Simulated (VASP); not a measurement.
Here is a VASP 6.6.1 calculation.

INCAR

```
SYSTEM = Pr3Hf
ALGO     = Normal         ! electronic algorithm
EDIFF    = 1E-6           ! SCF threshold, eV
ENCUT    = 600            ! plane-wave cutoff, eV
GGA      = PE             ! functional
GGA_COMPAT= .False.      
ISIF     = 2              ! what is computed and relaxed
ISMEAR   = -1             ! smearing method
ISPIN    = 2              ! spin polarisation
LASPH    = .True.         ! aspherical terms in the spheres
LCHARG   = .False.        ! write CHGCAR
LMAXMIX  = 6              ! l up to which the mixer works
LORBIT   = 11             ! projections on sites
LREAL    = .False.        ! projectors in reciprocal space
LWAVE    = .False.        ! write WAVECAR
MAGMOM   = 0 2 2 2        ! initial moments
NBANDS   = 36             ! bands
NELM     = 200            ! most SCF steps
PREC     = Accurate       ! precision mode
SIGMA    = 0.05           ! smearing width, eV
```

File KPOINTS:

```
k-points
0
Gamma
  5 5 5
  0 0 0
```

Contents of POSCAR:

```
Pr3Hf
1.0
    5.0295160000      0.0000000000      0.0000000000
    0.0000000000      5.0295160000      0.0000000000
    0.0000000000      0.0000000000      5.0295160000
Hf Pr
1 3
Direct
    0.0000000000      0.0000000000      0.0000000000
    0.5000000000      0.5000000000      0.0000000000
    0.0000000000      0.5000000000      0.5000000000
    0.5000000000      0.0000000000      0.5000000000
```

Potentials or basis: VASP PAW PBE potentials, release 64 (Hf_pv, Pr).

Launch:

```console
$ cat potpaw_PBE.64/Hf_pv/POTCAR potpaw_PBE.64/Pr/POTCAR > POTCAR
$ mpirun -np 1 vasp_std > vasp.out
```

**Question.** Predict the net moment.

**Answer.** 7.24 μB per cell.

**Question.** What does it give for the pressure?

**Answer.** -2.9 GPa.

**Question.** Predict the site moments.

**Answer.** Hf -0.07; Pr +2.07 μB.

Caveat: the magnetic or orbital state may not be the lowest. The state reached can hang on the start; a lower one may exist.

Timing: the PBE single point behind this (4 atoms in its input) took 10 min of wall time on one MPI rank of Intel Xeon 8481C. The host was shared with other jobs, which can slow a run.
